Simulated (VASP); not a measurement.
Here is a VASP 6.6.1 calculation.

The input POSCAR:

```
TaN
1.0
    2.9379988584      0.0000000000      0.0000000000
   -1.4689994292      2.5443816477      0.0000000000
    0.0000000000      0.0000000000      2.8830000000
Ta N
1 1
Direct
    0.3333333333      0.6666666667      0.5000000000
   -0.0393022800     -0.0786045600      0.0000000000
```

File INCAR.step1:

```
ALGO = Normal
EDIFF = 1E-4
ENCUT = 520
GGA = PE
ISMEAR = 0
LASPH = T
LCHARG = F
LREAL = F
LWAVE = T
NBANDS = 15
NELM = 100
PREC = Accurate
SIGMA = 0.15
```

Contents of INCAR.step2:

```
ALGO = Normal
EDIFF = 1E-6
ENCUT = 520
ISIF = 2
ISMEAR = 0
ISTART = 1
LASPH = T
LCHARG = F
LMIXTAU = T
LREAL = F
LWAVE = F
METAGGA = R2SCAN
NBANDS = 15
NELM = 100
PREC = Accurate
SIGMA = 0.15
```

KPOINTS

```
k-points
0
Gamma
  18 18 16
```

Potentials or basis: VASP PAW PBE potentials, release 64 (Ta_pv, N).

The run is started by

```sh
$ cat potpaw_PBE.64/Ta_pv/POTCAR potpaw_PBE.64/N/POTCAR > POTCAR
$ cp INCAR.step1 INCAR
$ mpirun -np 1 vasp_std > vasp.out
$ cp INCAR.step2 INCAR
$ mpirun -np 1 vasp_std > vasp.out
```

(1) What does it give for the largest force?

(2) Estimate the band gap on the k mesh.

(3) Predict the pressure.

Results:

(1) 2.340 eV/Å.

(2) zero (bands 8 and 9 overlap by 0.44 eV).

(3) 6.2 GPa.

Caveat: the cell differs from its parent crystal (atom 2 (N) moved by (-0.200, +0.000) A along y and z); the stress differs along the axes, from 3 to 10 GPa; the PAW data sets were made with another functional, which shifts forces and pressure a little; spin-orbit coupling is left out, which moves the levels of the heavy elements.

The r2SCAN single point behind this (2 atoms in its input) took 14 min on one MPI rank of Intel Xeon 8259CL. The host was shared with other jobs, which can slow a run.
